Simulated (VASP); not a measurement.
Runs of VASP 6.6.1 on SiC. The structure is that of space group F-43m (No. 216), or close to it. The cells are those of the table. 

```csv
task,cell,k mesh,smearing,gap on the mesh (eV),pressure (GPa)
relaxation of cell and atoms,"relaxed to 35 GPa from a = 2.992 Å, angles 60.0°, 2 atoms",12 × 12 × 12,gaussian 0.01 eV,(a),35.0
single point,"a = 3.032 Å, angles 60.0°, 2 atoms",12 × 12 × 12,gaussian 0.01 eV,1.26,7.3
single point,"a = 3.041 Å, angles 60.0°, 2 atoms",12 × 12 × 12,gaussian 0.01 eV,1.27,5.1
single point,"a = 3.075 Å, angles 60.0°, 2 atoms",8 × 8 × 8,gaussian 0.1 eV,1.30,(b)
```

Alike in all rows: level LDA; potentials or basis VASP PAW LDA potentials, release 64 (Si, C); no spin polarisation; cutoff (eV) 600.

**Question.** Estimate the missing entries.

**Answer.** (a) 1.17; (b) -2.7.

Caveats: the cell stands under pressure (at least some runs); the cell is relaxed towards a set pressure, so the run minimises the enthalpy, not the energy (at least some runs).

A k mesh can miss the band edges.

Time and hardware: the LDA cell relaxation behind this (2 atoms in its input) took 43 s (wall time) on one MPI rank of Intel Xeon 8481C. The command was `mpirun -np 1 vasp_std > vasp.out`. The host was shared, so the time is rough.
